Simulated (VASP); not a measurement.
# Li (P-1) in VASP: single point with PBE

Aim: the single point of Li with PBE.

All numbers are computed with VASP 6.6.1; they aren't measurements. Logs are shortened: lines on timing, memory, paths and dates and some standing lists are left out, and cuts for length are marked.

### Step 1. The cell of the first run

The typed cell holds 3 atoms: a = 7.722 Å, b = 7.823 Å, c = 7.850 Å, α = 23.12°, β = 22.66°, γ = 23.01°.

### Step 2. Single point, PBE (equal xy, yz and zx shear strains of -3 %)

Input file INCAR:

```
SYSTEM = Li
PREC     = Accurate       ! precision mode
ENCUT    = 520            ! plane-wave cutoff, eV
EDIFF    = 1E-7           ! SCF threshold, eV
ISMEAR   = -1             ! smearing method
SIGMA    = 0.05           ! smearing width, eV
LREAL    = .False.        ! projectors in reciprocal space
LASPH    = .True.         ! aspherical terms in the spheres
NELM     = 60             ! most SCF steps
ALGO     = Normal         ! electronic algorithm
ISIF     = 2              ! what is computed and relaxed
LWAVE    = .False.        ! write WAVECAR
LCHARG   = .True.         ! write CHGCAR
GGA      = PE             ! functional
LELF     = .True.         ! ELF
LVHAR    = .True.       
NBANDS   = 12             ! bands
```

Input file KPOINTS:

```
regular mesh
0
Gamma
  12 12 12
  0 0 0
```

Input file POSCAR:

```
Li
1.0
    1.4232467508      0.7580990107      7.5516148006
   -1.6777511806      0.8046139797      7.5981297696
   -0.0869690701     -1.9041864905      7.6151554299
Li
3
Direct
    0.0000000000      0.0000000000      0.0000000000
    0.2220000000      0.2220000000      0.2220000000
    0.7780000000      0.7780000000      0.7780000000
```

Potentials or basis: VASP PAW PBE potentials, release 64 (Li_sv).

Started as:

```sh
$ cat potpaw_PBE.64/Li_sv/POTCAR > POTCAR
$ mpirun -np 1 vasp_std > vasp.out
```

OUTCAR:

```text
SYSTEM = Li
   PREC = Accurate
   ENCUT = 520
   EDIFF = 1E-7
   ISMEAR = -1
   LREAL = .False.
   LASPH = .True.
   NELM = 60
   ISIF = 2
   GGA = PE

 ion  position               nearest neighbor table
   1  0.000  0.000  0.000-
   2  0.222  0.222  0.222-
   3  0.778  0.778  0.778-

  LATTYP: Found a triclinic cell.
 ALAT       =     3.1016955775
 B/A-ratio  =     1.0128051678
 C/A-ratio  =     2.4895631785
 COS(alpha) =     0.0139794570
 COS(beta)  =     0.1681340717
 COS(gamma) =     0.5191268021

  Lattice vectors:

 A1 = (  -3.1009979314,   0.0465149690,   0.0465149690)
 A2 = (  -1.5907821105,   2.7088004702,  -0.0170256603)
 A3 = (  -1.4232467508,  -0.7580990107,  -7.5516148006)

Analysis of symmetry for initial positions (statically):
=====================================================================
 Subroutine PRICEL returns:
 Original cell was already a primitive cell.

 Routine SETGRP: Setting up the symmetry group for a
 triclinic supercell.

 Subroutine GETGRP returns: Found  2 space group operations
 (whereof  2 operations were pure point group operations)
 out of a pool of  2 trial point group operations.

The static configuration has the point symmetry S_2 .

Analysis of symmetry for dynamics (positions and initial velocities):
=====================================================================
 Subroutine PRICEL returns:
 Original cell was already a primitive cell.

 Routine SETGRP: Setting up the symmetry group for a
 triclinic supercell.

 Subroutine GETGRP returns: Found  2 space group operations
 (whereof  2 operations were pure point group operations)
 out of a pool of  2 trial point group operations.

The dynamic configuration has the point symmetry S_2 .

 Subroutine INISYM returns: Found  2 space group operations
 (whereof  2 operations are pure point group operations),
 and found     1 'primitive' translations

----------------------------------------------------------------------------------------

                                     Primitive cell

  volume of cell :      63.1512

  direct lattice vectors                    reciprocal lattice vectors
     1.423246751  0.758099011  7.551614801     0.326130032  0.191849493  0.051696967
    -1.677751181  0.804613980  7.598129770    -0.319118422  0.182023374  0.041870848
    -0.086969070 -1.904186491  7.615155430    -0.005003863 -0.371865120  0.038274239

  length of vectors
     7.721867101  7.822648444  7.850100766     0.381889516  0.369759711  0.373863108

[... 92 lines left out ...]
   PSTRESS=    0.0 pullay stress
   NELECT =       9.0000    total number of electrons
   NUPDOWN=      -1.0000    fix difference up-down
   EMIN   =  10.00;   EMAX   =-10.00  energy-range for DOS
   EFERMI =   0.00;   METHOD = LEGACY
   ISMEAR =    -1;   SIGMA  =   0.05  broadening in eV -4-tet -1-fermi 0-gaus
   EFERMI_NEDOS =   21; number of points for ismear=-14 and -15
   IALGO  =     38    algorithm
   IMIX   =      4    mixing-type and parameters
     AMIX     =   0.40;   BMIX     =  1.00
     AMIX_MAG =   1.60;   BMIX_MAG =  1.00
  volume/ion in A,a.u.               =      21.05       142.06
  Fermi-wavevector in a.u.,A,eV,Ry     =   0.855123  1.615947  9.949051  0.731235
  Thomas-Fermi vector in A             =   1.971824
   LORBIT       =      0    0 simple, 1 ext, 2 COOP (PROOUT), +10 PAW based schemes
   GGA     = PE    functional components
   LHFCALC =     F    Hartree Fock is set to
   AEXX    =    0.0000 exact exchange contribution
   IVDW    =     0    specifies the selected vdW correction
   LEPSILON=     F    determine dielectric tensor
   LRPA    =     F    only Hartree local field effects (RPA)
 non-spin polarized calculation
  energy-cutoff  :      520.00
  volume of cell :       63.15
 maximum number of plane-waves:      1721
 NGX is ok and might be reduce to    60

 number of electron       9.0000011 magnetization

 Free energy of the ion-electron system (eV)
  ---------------------------------------------------
  ext. energy  EPLUGINS =         0.00000000
  ---------------------------------------------------
  free energy    TOTEN  =        -5.72052866 eV

  energy without entropy =       -5.70867150  energy(sigma->0) =       -5.71460008

 E-fermi :   0.4983     XC(G=0):  -6.9529

 val. band max:        0.4963302382   @ k =   0.5000  -0.0833   0.4167
 cond. band min:       0.4990810877   @ k =   0.1667  -0.0833   0.3333
 fundamental gap:      0.0027508495
 Fermi energy:         0.4983360629

 k-point     1 :       0.0000    0.0000    0.0000
  band No.  band energies     occupation
      1     -46.0764      2.00000
      2     -46.0643      2.00000
      3     -46.0597      2.00000
      4      -2.9894      2.00000
      5      -1.0526      2.00000
      6      -1.0521      2.00000
      7       6.0570      0.00000
      8       6.0810      0.00000
      9      12.6972      0.00000
     10      12.9442      0.00000
     11      13.2321      0.00000
     12      13.2725      0.00000
[... 331 lines left out ...]
 k-point    24 :       0.3333    0.1667    0.0000
  band No.  band energies     occupation
      1     -46.0676      2.00000
      2     -46.0590      2.00000
      3     -46.0537      2.00000
      4      -1.5661      2.00000
      5      -0.3772      2.00000
      6       1.1868      0.00000
      7       5.2075      0.00000
      8       7.3003      0.00000
      9       7.4085      0.00000
     10       8.1204      0.00000
     11       8.8917      0.00000
     12      10.1931      0.00000

 [... further k-points ...]

------------------------ aborting loop because EDIFF is reached ----------------------------------------

  FORCE on cell =-STRESS in cart. coord.  units (eV):
  Direction    XX          YY          ZZ          XY          YZ          ZX
  --------------------------------------------------------------------------------------
  -------------------------------------------------------------------------------------
  Total       -0.1986503     -0.2120854     -0.2766150      0.1159700      0.0559706      0.0759424
  in kB       -5.0398522     -5.3807085     -7.0178546      2.9422152      1.4200015      1.9266943
  external PRESSURE =      -5.8128051 kB  Pullay stress =       0.0000000 kB

 VOLUME and BASIS-vectors are now :
 -----------------------------------------------------------------------------
  energy-cutoff  :      520.00
  volume of cell :       63.15
      direct lattice vectors                 reciprocal lattice vectors
     1.423246751  0.758099011  7.551614801     0.326130032  0.191849493  0.051696967
    -1.677751181  0.804613980  7.598129770    -0.319118422  0.182023374  0.041870848
    -0.086969070 -1.904186491  7.615155430    -0.005003863 -0.371865120  0.038274239

 POSITION                                       TOTAL-FORCE (eV/Angst)
 -----------------------------------------------------------------------------------
      0.00000      0.00000      0.00000         0.000000     -0.000000     -0.000000
     -0.07581     -0.07581      5.05381        -0.014374      0.001333      0.007897
     -0.26567     -0.26567     17.71109         0.014374     -0.001333     -0.007897
 -----------------------------------------------------------------------------------
    total drift:                               -0.000000     -0.000000      0.000000

  FREE ENERGIE OF THE ION-ELECTRON SYSTEM (eV)
  ---------------------------------------------------
  free  energy   TOTEN  =        -5.7205286591 eV

  energy  without entropy=       -5.7086714955  energy(sigma->0) =       -5.71460008
```

Wall time 52 min (1 thread of Oxide Virtual Turin-like, shared host); peak memory 0.78 GiB.

Results:

| Item | Value |
| --- | --- |
| Free energy | -5.7205 eV |
| Largest force | 0.016 eV/Å |
| Band gap on the k mesh | zero (an odd number of electrons rules out a gap without spin polarisation) |

Forces in eV/Å, atoms in the order of the input:
```
Li   0.000  0.000  0.000
Li  -0.014  0.001  0.008
Li   0.014 -0.001 -0.008
```

Caveat: the cell differs from its parent crystal (equal xy, yz and zx shear strains of -3 %); the cutoff is under 1.25 times the usual one of these potentials, so pressure, stress and relaxed cells hold a basis-set (Pulay) error.
